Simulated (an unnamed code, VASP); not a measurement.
# One calculation of BaIrO3, two programs

```
Ba Ir O
1.0
     4.10090    0.00000    0.00000
     0.00000    4.10090    0.00000
     0.00000    0.00000    4.10090
Ba Ir O
1 1 3
Direct
  0.50000 0.50000 0.50000
  0.00000 0.00000 0.00000
  0.50000 0.00000 0.00000
  0.00000 0.49756 0.00000
  0.00000 0.00000 0.50000
```

Alike in both runs: task single point; functional LDA; k mesh 6 × 6 × 6; no spin polarisation.

|  | VASP | unnamed code |
| --- | --- | --- |
| version | VASP 6.6.1 | unnamed code |
| potentials or method | VASP PAW LDA potentials, release 64 (Ba_sv, Ir, O), cutoff 520 eV | plane waves, PAW |
| occupations | fermi-dirac, width 0.1 eV | fermi-dirac |
| valence electrons in the cell | 37 | 45 |

VASP gave:

- rms of the force components (eV/Å): 0.038

Problem. Estimate the unnamed code's values.

Solution. rms of the force components (eV/Å): 0.032.

LDA's correlation is that of Perdew and Zunger in VASP and of Perdew and Wang (1992) in the unnamed code. Atom by atom the forces differ by 0.006 eV/Å (rms over components). VASP's potentials hold 37 valence electrons a cell and the unnamed code's 45, so a difference there can come from the potentials and not from the codes.

Spin-orbit coupling is off throughout.
